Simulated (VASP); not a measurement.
# Pb (P6/mmm) in VASP: a series of runs

Pb is run at these levels: PBE; tasks: relaxation of shape and atoms at fixed volume.

Program: VASP 6.6.1. These are calculated values, not measurements. Logs are shortened: lines on timing, memory, paths and dates and some standing lists are left out, and cuts for length are marked.

### 1 The cell of the first run

It takes space group P6/mmm (No. 191, hexagonal). Conventional cell: a = 3.173 Å, b = 3.173 Å, c = 3.037 Å, α = 90.00°, β = 90.00°, γ = 120.00°. Within 4.0 Å of Pb (site symmetry 6/mmm) lie 8 Pb at 3.04 to 3.17 Å.

This isn't the form of Pb at room conditions, which is fcc.

### 2 Relaxation of shape and atoms at fixed volume, PBE

The input, INCAR:

```
SYSTEM = Pb
ALGO = Normal
EDIFF = 1E-7
EDIFFG = -0.005
ENCUT = 500
GGA = PE
GGA_COMPAT = .False.
IBRION = 2
ISIF = 4
ISMEAR = -1
LASPH = .True.
LCHARG = .False.
LREAL = .False.
LWAVE = .False.
NELM = 120
NELMIN = 4
NSW = 50
PREC = Accurate
SIGMA = 0.1
```

The input, KPOINTS:

```
k-points
0
Gamma
  13 13 12
  0 0 0
```

The input, POSCAR:

```
Pb
1.0
    3.1732021705      0.0000000000      0.0000000000
   -1.5866010853      2.7480736910      0.0000000000
    0.0000000000      0.0000000000      3.0370012744
Pb
1
Direct
    0.0000000000      0.0000000000      0.0000000000
```

Potentials or basis: VASP PAW PBE potentials, release 64 (Pb_d).

On the command line:

```bash
cat potpaw_PBE.64/Pb_d/POTCAR > POTCAR
mpirun -np 1 vasp_std > vasp.out
```

OUTCAR:

```text
SYSTEM = Pb
   EDIFF = 1E-7
   EDIFFG = -0.005
   ENCUT = 500
   GGA = PE
   IBRION = 2
   ISIF = 4
   ISMEAR = -1
   LASPH = .True.
   LREAL = .False.
   NELM = 120
   NELMIN = 4
   NSW = 50
   PREC = Accurate

 ion  position               nearest neighbor table
   1  0.000  0.000  0.000-

  LATTYP: Found a hexagonal cell.
 ALAT       =     3.1732021705
 C/A-ratio  =     0.9570777755

  Lattice vectors:

 A1 = (   3.1732021705,   0.0000000000,   0.0000000000)
 A2 = (  -1.5866010853,   2.7480736910,   0.0000000000)
 A3 = (   0.0000000000,   0.0000000000,   3.0370012744)

Analysis of symmetry for initial positions (statically):
=====================================================================
 Subroutine PRICEL returns:
 Original cell was already a primitive cell.

 Routine SETGRP: Setting up the symmetry group for a
 hexagonal supercell.

 Subroutine GETGRP returns: Found 24 space group operations
 (whereof 24 operations were pure point group operations)
 out of a pool of 24 trial point group operations.

The static configuration has the point symmetry D_6h.

Analysis of symmetry for dynamics (positions and initial velocities):
=====================================================================
 Subroutine PRICEL returns:
 Original cell was already a primitive cell.

 Routine SETGRP: Setting up the symmetry group for a
 hexagonal supercell.

 Subroutine GETGRP returns: Found 24 space group operations
 (whereof 24 operations were pure point group operations)
 out of a pool of 24 trial point group operations.

The dynamic configuration has the point symmetry D_6h.

 Subroutine INISYM returns: Found 24 space group operations
 (whereof 24 operations are pure point group operations),
 and found     1 'primitive' translations

----------------------------------------------------------------------------------------

                                     Primitive cell

  volume of cell :      26.4832

  direct lattice vectors                    reciprocal lattice vectors
     3.173202171  0.000000000  0.000000000     0.315139076  0.181945630  0.000000000
    -1.586601085  2.748073691  0.000000000     0.000000000  0.363891261  0.000000000
     0.000000000  0.000000000  3.037001274     0.000000000  0.000000000  0.329272170

  length of vectors
     3.173202171  3.173202171  3.037001274     0.363891261  0.363891261  0.329272170

  position of ions in fractional coordinates (direct lattice)
     0.000000000  0.000000000  0.000000000

  ion indices of the primitive-cell ions
   primitive index   ion index
                 1           1

----------------------------------------------------------------------------------------

 KPOINTS: k-points

Automatic generation of k-mesh.
 Grid dimensions read from file:
 generate k-points for:   13   13   12

 Generating k-lattice:

  Cartesian coordinates                     Fractional coordinates (reciprocal lattice)
     0.024241467  0.013995818  0.000000000     0.076923077  0.000000000  0.000000000
     0.000000000  0.027991635  0.000000000     0.000000000  0.076923077  0.000000000
     0.000000000  0.000000000  0.027439348     0.000000000  0.000000000  0.083333333

  Length of vectors
     0.027991635  0.027991635  0.027439348

  Shift w.r.t. Gamma in fractional coordinates (k-lattice)
     0.000000000  0.000000000  0.000000000

 Subroutine IBZKPT returns following result:
 ===========================================

 Found    147 irreducible k-points:

 Following reciprocal coordinates:
            Coordinates               Weight
  0.000000  0.000000  0.000000      1.000000
  0.076923 -0.000000  0.000000      6.000000
  0.153846 -0.000000  0.000000      6.000000
  0.230769  0.000000  0.000000      6.000000
  0.307692 -0.000000  0.000000      6.000000
  0.384615 -0.000000  0.000000      6.000000
[... 16 lines left out ...]
  0.076923 -0.000000  0.083333     12.000000
  0.153846 -0.000000  0.083333     12.000000
 [... further k-points ...]
   k-points           NKPTS =    147   k-points in BZ     NKDIM =    147   number of bands    NBANDS=     11
   number of dos      NEDOS =    301   number of ions     NIONS =      1
   total plane-waves  NPLWV =  13824
   dimension x,y,z NGX =    24 NGY =   24 NGZ =   24
   dimension x,y,z NGXF=    48 NGYF=   48 NGZF=   48
   ions per type =               1
   NGX,Y,Z   is equivalent  to a cutoff of  12.57, 12.57, 13.14 a.u.
   NGXF,Y,Z  is equivalent  to a cutoff of  25.15, 25.15, 26.28 a.u.
 SYSTEM =  Pb
   PREC   = accura    normal or accurate (medium, high low for compatibility)
   ISTART =      0    job   : 0-new  1-cont  2-samecut
   ICHARG =      2    charge: 1-file 2-atom 10-const
   ISPIN  =      1    spin polarized calculation?
   LNONCOLLINEAR =      F non collinear calculations
   LSORBIT =      F    spin-orbit coupling
   LASPH  =      T    aspherical Exc in radial PAW
   ENCUT  =  500.0 eV  36.75 Ry    6.06 a.u.   5.79  5.79  5.54*2*pi/ulx,y,z
   NELM   =    120;   NELMIN=  4; NELMDL= -5     # of ELM steps
   EDIFF  = 0.1E-06   stopping-criterion for ELM
   LREAL  =      F    real-space projection
   EDIFFG = -.5E-02   stopping-criterion for IOM
   NSW    =     50    number of steps for IOM
   IBRION =      2    ionic relax: 0-MD 1-quasi-New 2-CG
   NFREE  =      1    steps in history (QN), initial steepest desc. (CG)
   ISIF   =      4    stress and relaxation
   ISYM   =      2    0-nonsym 1-usesym 2-fastsym
   POTIM  = 0.5000    time-step for ionic-motion
   TEBEG  =    0.0;   TEEND  =   0.0 temperature during run
   PSTRESS=    0.0 pullay stress
   NELECT =      14.0000    total number of electrons
   NUPDOWN=      -1.0000    fix difference up-down
   EMIN   =  10.00;   EMAX   =-10.00  energy-range for DOS
   EFERMI =   0.00;   METHOD = LEGACY
   ISMEAR =    -1;   SIGMA  =   0.10  broadening in eV -4-tet -1-fermi 0-gaus
   EFERMI_NEDOS =   21; number of points for ismear=-14 and -15
   IALGO  =     38    algorithm
   IMIX   =      4    mixing-type and parameters
     AMIX     =   0.40;   BMIX     =  1.00
     AMIX_MAG =   1.60;   BMIX_MAG =  1.00
  volume/ion in A,a.u.               =      26.48       178.72
  Fermi-wavevector in a.u.,A,eV,Ry     =   1.323713  2.501455 23.840345  1.752216
  Thomas-Fermi vector in A             =   2.453301
   LORBIT       =      0    0 simple, 1 ext, 2 COOP (PROOUT), +10 PAW based schemes
   GGA     = PE    functional components
   LHFCALC =     F    Hartree Fock is set to
   AEXX    =    0.0000 exact exchange contribution
   IVDW    =     0    specifies the selected vdW correction
   LEPSILON=     F    determine dielectric tensor
   LRPA    =     F    only Hartree local field effects (RPA)
 conjugate gradient relaxation of ions
 non-spin polarized calculation
  energy-cutoff  :      500.00
  volume of cell :       26.48
 maximum number of plane-waves:       684
 NGX is ok and might be reduce to    24

--------------------------------------- Ionic step        1  -------------------------------------------

 number of electron      14.0000008 magnetization

 Free energy of the ion-electron system (eV)
  ---------------------------------------------------
  ext. energy  EPLUGINS =         0.00000000
  ---------------------------------------------------
  free energy    TOTEN  =        -3.22856626 eV

  energy without entropy =       -3.21604030  energy(sigma->0) =       -3.22230328

------------------------ aborting loop because EDIFF is reached ----------------------------------------

  FORCE on cell =-STRESS in cart. coord.  units (eV):
  Direction    XX          YY          ZZ          XY          YZ          ZX
  --------------------------------------------------------------------------------------
  -------------------------------------------------------------------------------------
  Total        2.4720694      2.4720694      2.1840583     -0.0000000      0.0000000      0.0000000
  in kB      149.5547307    149.5547307    132.1306960     -0.0000000      0.0000000      0.0000000
  external PRESSURE =     143.7467191 kB  Pullay stress =       0.0000000 kB

 VOLUME and BASIS-vectors are now :
 -----------------------------------------------------------------------------
  energy-cutoff  :      500.00
  volume of cell :       26.48
      direct lattice vectors                 reciprocal lattice vectors
     3.173202171  0.000000000  0.000000000     0.315139076  0.181945630  0.000000000
    -1.586601085  2.748073691  0.000000000     0.000000000  0.363891261  0.000000000
     0.000000000  0.000000000  3.037001274     0.000000000  0.000000000  0.329272170
[... 36 lines left out ...]
 POSITION                                       TOTAL-FORCE (eV/Angst)
 -----------------------------------------------------------------------------------
      0.00000      0.00000      0.00000        -0.000000      0.000000      0.000000
 -----------------------------------------------------------------------------------
    total drift:                                0.000000      0.000000      0.000000

  FREE ENERGIE OF THE ION-ELECTRON SYSTEM (eV)
  ---------------------------------------------------
  free  energy   TOTEN  =        -3.2288761166 eV

  energy  without entropy=       -3.2160175627  energy(sigma->0) =       -3.22244684

--------------------------------------- Ionic step        3  -------------------------------------------

 number of electron      14.0000006 magnetization

 Free energy of the ion-electron system (eV)
  ---------------------------------------------------
  ext. energy  EPLUGINS =         0.00000000
  ---------------------------------------------------
  free energy    TOTEN  =        -3.22931906 eV

  energy without entropy =       -3.21671873  energy(sigma->0) =       -3.22301890

 E-fermi :   8.7903     XC(G=0): -10.7935

 val. band max:        8.7517843161   @ k =   0.3077   0.1538   0.5000
 cond. band min:       8.8397117728   @ k =   0.3077  -0.0000   0.2500
 fundamental gap:      0.0879274567
 Fermi energy:         8.7902681858

 k-point     1 :       0.0000    0.0000    0.0000
  band No.  band energies     occupation
      1      -8.9095      2.00000
      2      -8.4419      2.00000
      3      -8.4419      2.00000
      4      -7.9408      2.00000
      5      -7.9408      2.00000
      6      -4.0571      2.00000
      7      14.1739      0.00000
      8      16.6528      0.00000
      9      16.6528      0.00000
     10      18.4760      0.00000
     11      18.9628      0.00000

 k-point     2 :       0.0769   -0.0000    0.0000
  band No.  band energies     occupation
      1      -8.8939      2.00000
      2      -8.4498      2.00000
      3      -8.4120      2.00000
      4      -7.9552      2.00000
      5      -7.9441      2.00000
      6      -3.9292      2.00000
      7      14.3314      0.00000
      8      15.2832      0.00000
      9      16.2355      0.00000
     10      18.5028      0.00000
     11      18.6742      0.00000
[... 295 lines left out ...]
 k-point    24 :       0.1538   -0.0000    0.0833
  band No.  band energies     occupation
      1      -8.8073      2.00000
      2      -8.4656      2.00000
      3      -8.3255      2.00000
      4      -8.0161      2.00000
      5      -7.9723      2.00000
      6      -3.4218      2.00000
      7      12.9208      0.00000
      8      13.3667      0.00000
      9      15.4679      0.00000
     10      18.1297      0.00000
     11      20.3207      0.00000

 [... further k-points ...]

------------------------ aborting loop because EDIFF is reached ----------------------------------------

  FORCE on cell =-STRESS in cart. coord.  units (eV):
  Direction    XX          YY          ZZ          XY          YZ          ZX
  --------------------------------------------------------------------------------------
  -------------------------------------------------------------------------------------
  Total        2.3707389      2.3707389      2.3704451     -0.0000000      0.0000000      0.0000000
  in kB      143.4244590    143.4244590    143.4066847     -0.0000000      0.0000000      0.0000000
  external PRESSURE =     143.4185342 kB  Pullay stress =       0.0000000 kB

 VOLUME and BASIS-vectors are now :
 -----------------------------------------------------------------------------
  energy-cutoff  :      500.00
  volume of cell :       26.48
      direct lattice vectors                 reciprocal lattice vectors
     3.181524462 -0.000000000  0.000000000     0.314314729  0.181469694  0.000000000
    -1.590762231  2.755281007  0.000000000     0.000000000  0.362939387  0.000000000
    -0.000000000  0.000000000  3.021133565    -0.000000000 -0.000000000  0.331001585

 POSITION                                       TOTAL-FORCE (eV/Angst)
 -----------------------------------------------------------------------------------
      0.00000      0.00000      0.00000        -0.000000      0.000000      0.000000
 -----------------------------------------------------------------------------------
    total drift:                                0.000000      0.000000      0.000000

  FREE ENERGIE OF THE ION-ELECTRON SYSTEM (eV)
  ---------------------------------------------------
  free  energy   TOTEN  =        -3.2293190629 eV

  energy  without entropy=       -3.2167187283  energy(sigma->0) =       -3.22301890

 reached required accuracy - stopping structural energy minimisation
```

Run time: 46 s. Hardware: 1 thread of Intel Xeon 8481C, shared host; peak memory 0.17 GiB.

Results:

| Property | Result |
| --- | --- |
| Free energy | -3.2293 eV |
| Energy gained by relaxing | 0.8 meV/atom |
| Ionic steps | 3 |
| Pressure after relaxing | 14.3 GPa |
| Band gap on the k mesh | zero (bands 7 and 8 overlap by 7.62 eV) |

Step by step:
| step | energy change (eV) | largest force (eV/Å) | pressure (GPa) | volume (Å³) |
| --- | --- | --- | --- | --- |
| 1 | 0.0000 | 0.0000 | 14.37 | 26.48 |
| 2 | -0.0003 | 0.0000 | 14.33 | 26.48 |
| 3 | -0.0008 | 0.0000 | 14.34 | 26.48 |

Final structure:
```
Pb
1.0
     3.18152    0.00000    0.00000
    -1.59076    2.75528    0.00000
     0.00000    0.00000    3.02113
Pb
1
Direct
  0.00000 0.00000 0.00000
```

Levels at points of the mesh, in eV from the Fermi level:
| k point | band 5 | band 6 | band 7 | band 8 | band 9 | band 10 |
| --- | --- | --- | --- | --- | --- | --- |
| (0.00, 0.00, 0.00) | -16.73 | -12.85 | 5.38 | 7.86 | 7.86 | 9.69 |
| (0.00, 0.00, 0.50) | -17.00 | -9.49 | -5.25 | 11.43 | 11.43 | 12.23 |

Caveat: spin-orbit coupling is left out, which moves the levels of the heavy elements.

### 3 Relaxation of shape and atoms at fixed volume, PBE

This run uses another cell than the first one, of 23.17 Å³/atom.

The input, INCAR:

```
PREC     = Accurate       # precision mode
ENCUT    = 500            # plane-wave cutoff, eV
EDIFF    = 1E-7           # SCF threshold, eV
ISMEAR   = -1             # smearing method
SIGMA    = 0.1            # smearing width, eV
LREAL    = F              # projectors in reciprocal space
LASPH    = T              # aspherical terms in the spheres
NELM     = 120            # most SCF steps
ALGO     = Normal         # electronic algorithm
ISIF     = 4              # what is computed and relaxed
LWAVE    = F              # write WAVECAR
LCHARG   = F              # write CHGCAR
GGA      = PE             # functional
IBRION   = 2              # ionic algorithm
NSW      = 50             # ionic steps
EDIFFG   = -0.005         # ionic threshold
GGA_COMPAT= F            
NELMIN   = 4
```

The input, KPOINTS:

```
regular mesh
0
Gamma
  13 13 12
```

The input, POSCAR:

```
Pb
1.0
    3.0350586906      0.0000000000      0.0000000000
   -1.5175293453      2.6284379280      0.0000000000
    0.0000000000      0.0000000000      2.9047872199
Pb
1
Direct
    0.0000000000      0.0000000000      0.0000000000
```

Potentials or basis: VASP PAW PBE potentials, release 64 (Pb_d).

On the command line:

```bash
cat potpaw_PBE.64/Pb_d/POTCAR > POTCAR
mpirun -np 1 vasp_std > vasp.out
```

OUTCAR:

```text
PREC = Accurate
   ENCUT = 500
   EDIFF = 1E-7
   ISMEAR = -1
   LREAL = F
   LASPH = T
   NELM = 120
   ISIF = 4
   GGA = PE
   IBRION = 2
   NSW = 50
   EDIFFG = -0.005
   NELMIN = 4

 ion  position               nearest neighbor table
   1  0.000  0.000  0.000-

  LATTYP: Found a hexagonal cell.
 ALAT       =     3.0350586906
 C/A-ratio  =     0.9570777754

  Lattice vectors:

 A1 = (   3.0350586906,   0.0000000000,   0.0000000000)
 A2 = (  -1.5175293453,   2.6284379280,   0.0000000000)
 A3 = (   0.0000000000,   0.0000000000,   2.9047872199)

Analysis of symmetry for initial positions (statically):
=====================================================================
 Subroutine PRICEL returns:
 Original cell was already a primitive cell.

 Routine SETGRP: Setting up the symmetry group for a
 hexagonal supercell.

 Subroutine GETGRP returns: Found 24 space group operations
 (whereof 24 operations were pure point group operations)
 out of a pool of 24 trial point group operations.

The static configuration has the point symmetry D_6h.

Analysis of symmetry for dynamics (positions and initial velocities):
=====================================================================
 Subroutine PRICEL returns:
[... 225 lines left out ...]

 number of electron      14.0000003 magnetization

 Free energy of the ion-electron system (eV)
  ---------------------------------------------------
  ext. energy  EPLUGINS =         0.00000000
  ---------------------------------------------------
  free energy    TOTEN  =        -2.76778835 eV

  energy without entropy =       -2.75694764  energy(sigma->0) =       -2.76236799

 E-fermi :  10.7637     XC(G=0): -11.4899

 val. band max:       10.7546402142   @ k =   0.3846   0.2308   0.2500
 cond. band min:      10.7944415192   @ k =   0.3077  -0.0000   0.2500
 fundamental gap:      0.0398013049
 Fermi energy:        10.7637394037

 k-point     1 :       0.0000    0.0000    0.0000
  band No.  band energies     occupation
      1      -7.5312      2.00000
      2      -6.8660      2.00000
      3      -6.8660      2.00000
      4      -6.1540      2.00000
      5      -6.1540      2.00000
      6      -3.3796      2.00000
      7      16.4881      0.00000
      8      19.4495      0.00000
      9      19.4495      0.00000
     10      20.7464      0.00000
     11      21.3141      0.00000
[... 309 lines left out ...]
 k-point    24 :       0.1538   -0.0000    0.0833
  band No.  band energies     occupation
      1      -7.3912      2.00000
      2      -6.9073      2.00000
      3      -6.7029      2.00000
      4      -6.2653      2.00000
      5      -6.1997      2.00000
      6      -2.6533      2.00000
      7      15.3582      0.00000
      8      15.6829      0.00000
      9      18.0740      0.00000
     10      20.3132      0.00000
     11      23.1524      0.00000

 [... further k-points ...]

------------------------ aborting loop because EDIFF is reached ----------------------------------------

  FORCE on cell =-STRESS in cart. coord.  units (eV):
  Direction    XX          YY          ZZ          XY          YZ          ZX
  --------------------------------------------------------------------------------------
  -------------------------------------------------------------------------------------
  Total        4.6444817      4.6444817      4.6406049      0.0000000      0.0000000      0.0000000
  in kB      321.1209909    321.1209908    320.8529502      0.0000000      0.0000000      0.0000000
  external PRESSURE =     321.0316440 kB  Pullay stress =       0.0000000 kB
[... 16 lines left out ...]
  FREE ENERGIE OF THE ION-ELECTRON SYSTEM (eV)
  ---------------------------------------------------
  free  energy   TOTEN  =        -2.7677883502 eV

  energy  without entropy=       -2.7569476390  energy(sigma->0) =       -2.76236799

 reached required accuracy - stopping structural energy minimisation
```

Run time: 53 s. Hardware: 1 thread of Intel Xeon 8481C, shared host; peak memory 0.17 GiB.

What came out:

```
Free energy               : -2.7678 eV
Energy gained by relaxing : 1.6 meV/atom
Ionic steps               : 3
Pressure after relaxing   : 32.1 GPa
Band gap on the k mesh    : zero (bands 7 and 8 overlap by 8.48 eV)
```

The path:
| step | energy change (eV) | largest force (eV/Å) | pressure (GPa) | volume (Å³) |
| --- | --- | --- | --- | --- |
| 1 | 0.0000 | 0.0000 | 32.14 | 23.17 |
| 2 | 0.0020 | 0.0000 | 32.14 | 23.17 |
| 3 | -0.0016 | 0.0000 | 32.10 | 23.17 |

Final structure:
```xyz
1
Lattice="3.0447 0.0000 0.0000 -1.5223 2.6368 0.0000 0.0000 0.0000 2.8865" Properties=species:S:1:pos:R:3 pbc="T T T"
Pb    0.0000    0.0000    0.0000
```

Caveat: spin-orbit coupling is left out, which moves the levels of the heavy elements.

The gap in the log of VASP goes by the Fermi energy; the results here count the filled bands.